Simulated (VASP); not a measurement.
Set up this calculation in VASP 6.6.1, as the native input.

| Property | Result |
| --- | --- |
| Task | single point |
| Functional | PBE |
| Potentials or basis | VASP PAW PBE potentials, release 64 (La) |
| Cutoff | 400 eV |
| k mesh | 1 × 1 × 1 |
| Occupations | fermi-dirac, width 0.1 eV |
| Spin | no spin polarisation |
| Dipole correction | no |
| Further INCAR settings | ALGO = Normal; EDIFF = 1e-06; NBANDS = 12 |

The structure of La lies in POSCAR:

```
La
1.0
   10.5000000000      0.0000000000      0.0000000000
    0.0000000000     10.5000000000      0.0000000000
    0.0000000000      0.0000000000     10.5000000000
La
1
Direct
    0.5100000000      0.5200000000      0.4900000000
```

The input as run:

INCAR

```
PREC     = Accurate       # precision mode
ENCUT    = 400            # plane-wave cutoff, eV
EDIFF    = 1E-6           # SCF threshold, eV
ISMEAR   = -1             # smearing method
SIGMA    = 0.1            # smearing width, eV
LREAL    = False          # projectors in reciprocal space
LASPH    = True           # aspherical terms in the spheres
NELM     = 200            # most SCF steps
ALGO     = Normal         # electronic algorithm
ISIF     = 2              # what is computed and relaxed
LWAVE    = False          # write WAVECAR
LCHARG   = False          # write CHGCAR
GGA      = PE             # functional
NBANDS   = 12             # bands
GGA_COMPAT= False        
LMAXMIX  = 6              # l up to which the mixer works
```

KPOINTS

```
regular mesh
0
Gamma
  1 1 1
```

Potentials or basis: VASP PAW PBE potentials, release 64 (La).

The run is started by

```sh
$ cat potpaw_PBE.64/La/POTCAR > POTCAR
$ mpirun -np 1 vasp_gam > vasp.out
```

Wall time 4.1 min on 1 thread of AMD EPYC 7R43 64-Core Processor (Zen 3), on a shared host, peak memory 0.63 GiB.
